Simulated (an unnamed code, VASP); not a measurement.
**AlIn: VASP beside the unnamed code**

```xyz
2
Lattice="3.0541 0.0000 0.0000 -1.5271 2.6450 0.0000 0.0000 0.0000 5.8280" Properties=species:S:1:pos:R:3 pbc="T T T"
Al   -0.0023    0.0495    0.0291
In    0.0348    0.0049    2.9541
```

Change from the starting cell: atoms moved at random, drawn with an rms of 0.05 Å.

Alike in both runs: task single point; functional PBE; k mesh 10 × 10 × 5; occupations fermi-dirac, width 0.05 eV; no spin polarisation.

|  | VASP | unnamed code |
| --- | --- | --- |
| version | VASP 6.6.1 | unnamed code |
| potentials or method | VASP PAW PBE potentials, release 64 (Al, In_d), cutoff 520 eV | all-electron LAPW, scalar-relativistic |

```tsv
	VASP	unnamed code	unnamed code less VASP
gap on the k mesh at the Fermi level (eV)	none	none	-
pressure (GPa)	-0.1	-0.1	0.00
traceless stress, the component that is largest in VASP (GPa)	-0.73	-0.73	+0.004
rms of the force components (eV/Å)	0.020	0.020	-0.0002
```

Atom by atom the forces differ by 0.000 eV/Å (rms over components). A gap of «none» marks a metal or a gap that the smearing closes. The unnamed code ran all-electron here, and VASP with PAW potentials.

Time and hardware:

|  | VASP | unnamed code |
| --- | --- | --- |
| wall time | not given | 60 s |
| run on | 1 core | 1 thread |
| processor | AMD EPYC 7R13 | Arm Neoverse V2 |
| launch command | `mpirun -np 1 vasp_std > vasp.out` | `dft run input.yaml --threads 1 --pin off --max-ram 3072MiB --backend cpu --events-out ev --progress --plain --runs-dir out` |

Each time is that of a single run on a host shared with other jobs, which can slow it. A time includes anything else that the run computed. The unnamed code was a development build.
